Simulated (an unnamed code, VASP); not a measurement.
# One calculation of AlAs, two programs

```
CELL_PARAMETERS angstrom
0.00000 2.83040 2.83040
2.83040 0.00000 2.83040
2.83040 2.83040 0.00000
ATOMIC_POSITIONS crystal
As 0.75000 0.75000 0.75000
Al 0.00000 0.00000 0.00000
```

Alike in both runs: task relaxation of cell and atoms; functional PBEsol; dispersion D4; k mesh 8 × 8 × 8; occupations fermi-dirac, width 0.05 eV; no spin polarisation.

|  | VASP | unnamed code |
| --- | --- | --- |
| version | VASP 6.6.1 | unnamed code |
| potentials or method | VASP PAW PBE potentials, release 64 (As, Al), cutoff 500 eV | all-electron LAPW, scalar-relativistic |

VASP gave:

| Property | Result |
| --- | --- |
| relaxed volume (Å³/atom) | 22.54 |
| relaxed cell length with the largest relative difference (Å) | 3.995 |

**Question.** Which values does the unnamed code return?

**Answer.** Relaxed volume (Å³/atom): 22.44; relaxed cell length with the largest relative difference (Å): 3.989.

VASP's potentials were made for PBE, not for PBEsol. The unnamed code ran all-electron here, and VASP with PAW potentials.

Cost of the runs:

|  | VASP | unnamed code |
| --- | --- | --- |
| wall time | not given | 44 s |
| run on | 1 core | 1 thread |
| processor | AMD EPYC 7R43 (Zen 3) | Intel Xeon at 2.5 GHz (Skylake/Cascade Lake) |
| launch command | `mpirun -np 1 vasp_std > vasp.out` | `dft run input.yaml --threads 1 --pin off --max-ram 3072MiB --backend cpu --events-out ev --progress --plain --runs-dir out` |

Each time is that of a single run on a shared host, so it is rough. The unnamed code's time covers its whole relaxation, of 4 steps. The unnamed code was a development build. These times show the scale of the cost.
